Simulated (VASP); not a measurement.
Ti2Ge:

```
Ti Ge
1.0
     3.60705    0.00000    0.00000
    -1.80353    3.12380    0.00000
     0.00000    0.00000    3.89466
Ti Ge
2 1
Cartesian
  0.0000 2.0825 1.9473
  1.8035 1.0413 1.9473
  0.0000 0.0000 0.0000
```

- Program: VASP 6.6.1
- Task: relaxation of cell and atoms
- Functional: PBE
- Potentials or basis: VASP PAW PBE potentials, release 64 (Ti_sv, Ge_d)
- Cutoff: 600 eV
- k mesh: 6 × 6 × 4
- Occupations: gaussian, width 0.1 eV
- Spin: no spin polarisation

At the start: pressure 25.9 GPa; volume 14.63 Å³/atom.

Question: How do energy, volume and symmetry change on relaxing?

Answer: Over 12 steps the energy falls by 1266.0 meV/atom and the volume is 15.71 Å³/atom (+7.4 %); space group P6/mmm (No. 191, to 0.1 Å) before and after.

Step by step:
```
step  energy change (eV)  largest force (eV/Å)  pressure (GPa)  volume (Å³)
   1              0.0000                0.0000           25.92        43.88
   2             -2.2251                0.0000          -10.35        59.61
   3             -2.2235                0.0000           -9.96        59.29
   4             -3.3682                0.0000           -8.89        53.29
   5             -3.7637                0.0000           -1.04        47.64
   6             -3.7756                0.0000           -3.91        48.93
   7             -3.7794                0.0000           -3.32        48.62
   8             -3.7798                0.0000           -2.81        48.38
   9             -3.7915                0.0000            2.32        46.26
  10             -3.7968                0.0000            0.37        47.00
  11             -3.7968                0.0000            0.47        46.97
  12             -3.7981                0.0000            0.10        47.12
```

Final structure:
```
Ti Ge
1.0
     4.46238    0.00000    0.00000
    -2.23119    3.86454    0.00000
     0.00000    0.00000    2.73247
Ti Ge
2 1
Direct
  0.33333 0.66667 0.50000
  0.66667 0.33333 0.50000
  0.00000 0.00000 0.00000
```

Caveat: the k points lie up to 0.57 Å⁻¹ apart in the final cell, too coarse for converged energies and pressures of a metal; a cell axis changed by over 15 % at a fixed basis, so the end point is rough.

The PBE cell relaxation behind this (3 atoms in its input) took 1.8 min (wall time) on one MPI rank of AMD EPYC 9R45 (Zen 5). Command: `mpirun -np 1 vasp_std > vasp.out`. The host was shared with other jobs.
